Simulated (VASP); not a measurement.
A run of VASP 6.6.1 is set up as follows.

POSCAR

```
Hf13Ta3Al3V
1.0
   -5.4003681437      4.6424458327     -1.6361697557
   -5.6517804384     -1.5619347961      5.6193875960
    1.6126230759      4.5909293917      5.3164588602
Al V Hf Ta
3 1 13 3
Direct
    0.7922403132      0.2435731085      0.2954181737
    0.6124773263      0.6471287483      0.6057318624
    0.8163933558      0.8448108986      0.8121072220
    0.7192834022      0.6797705087      0.1981033832
    1.0073704840      1.0398104240      0.0199402210
    0.4815338706      0.4500912999     -0.0158299237
    0.5951964871      0.0517499113      0.0920625437
    0.1985474991      0.2481888465      0.2127543001
    0.3207974370      0.8279591917      0.3165548865
    0.4221088277      0.4524667109      0.4041963817
    0.5050267508      0.0468765449      0.5119883151
    0.9776793051      0.4662927724      0.4756328634
    0.0794629025      0.0376303627      0.5866073126
    0.7040455914      0.2415686153      0.7044412304
    0.2694011456      0.2599583969      0.7811129670
    0.8900566628      0.4636892977      0.9193081168
    0.4140687558      0.8328139292      0.9026770106
    0.1072100201      0.6508553169      0.0957832739
    0.8757542049      0.8501265201      0.3986901297
    0.2068007390      0.6521523464      0.6922901731
```

The input INCAR.step1:

```
PREC = Accurate
ENCUT = 520
ISMEAR = 0
SIGMA = 0.1
LREAL = Auto
LASPH = T
NELM = 60
NBANDS = 108
ISYM = 0
GGA = PE
ALGO = Normal
EDIFF = 1E-4
LWAVE = T
LCHARG = F
```

Contents of INCAR.step2:

```
PREC = Accurate
ENCUT = 520
EDIFF = 1E-6
ISMEAR = 0
SIGMA = 0.1
LREAL = Auto
LASPH = T
NELM = 60
ALGO = Normal
ISIF = 2
LWAVE = F
LCHARG = T
METAGGA = R2SCAN
LMIXTAU = T
LELF = T
LVHAR = T
NBANDS = 108
ISYM = 0
ISTART = 1
```

KPOINTS

```
Automatic mesh
0
Gamma
  2 2 2
  0.5 0.5 0.5
```

Potentials or basis: VASP PAW PBE potentials, release 64 (Al, V_sv, Hf_pv, Ta_pv).

Run with:

```sh
$ cat potpaw_PBE.64/Al/POTCAR potpaw_PBE.64/V_sv/POTCAR potpaw_PBE.64/Hf_pv/POTCAR potpaw_PBE.64/Ta_pv/POTCAR > POTCAR
$ cp INCAR.step1 INCAR
$ mpirun -np 1 vasp_std > vasp.out
$ cp INCAR.step2 INCAR
$ mpirun -np 1 vasp_std > vasp.out
```

Predict the pressure.

-0.4 GPa.

Predict the largest force.

0.041 eV/Å.

Predict the band gap on the k mesh.

zero (an odd number of electrons rules out a gap without spin polarisation).

Forces on the atoms (eV/Å):
```
Al  -0.011  0.005  0.001
Al   0.016  0.004  0.001
Al  -0.003 -0.008  0.017
V    0.015  0.014 -0.007
Hf  -0.012 -0.009  0.011
Hf   0.017  0.011 -0.011
Hf   0.006 -0.005  0.013
Hf  -0.001  0.001 -0.012
Hf  -0.039 -0.007 -0.013
Hf   0.020 -0.007 -0.001
Hf  -0.003 -0.013  0.013
Hf   0.000 -0.001 -0.014
Hf  -0.028  0.000 -0.004
Hf   0.005  0.002  0.001
Hf  -0.008  0.008 -0.003
Hf  -0.005  0.010 -0.013
Hf   0.030 -0.006  0.017
Ta  -0.015 -0.003  0.013
Ta   0.003 -0.013  0.003
Ta   0.011  0.015 -0.011
```

Caveat: the k points lie up to 0.45 Å⁻¹ apart, too coarse for converged energies and pressures of a metal; the PAW data sets were made with another functional, which shifts forces and pressure a little; spin-orbit coupling is left out, which moves the levels of the heavy elements.

Time and hardware: the r2SCAN single point behind this (20 atoms in its input) took 15 min of wall time on one MPI rank of Intel Xeon 6975P-C (Granite Rapids). The host was shared with other jobs, which can slow a run.
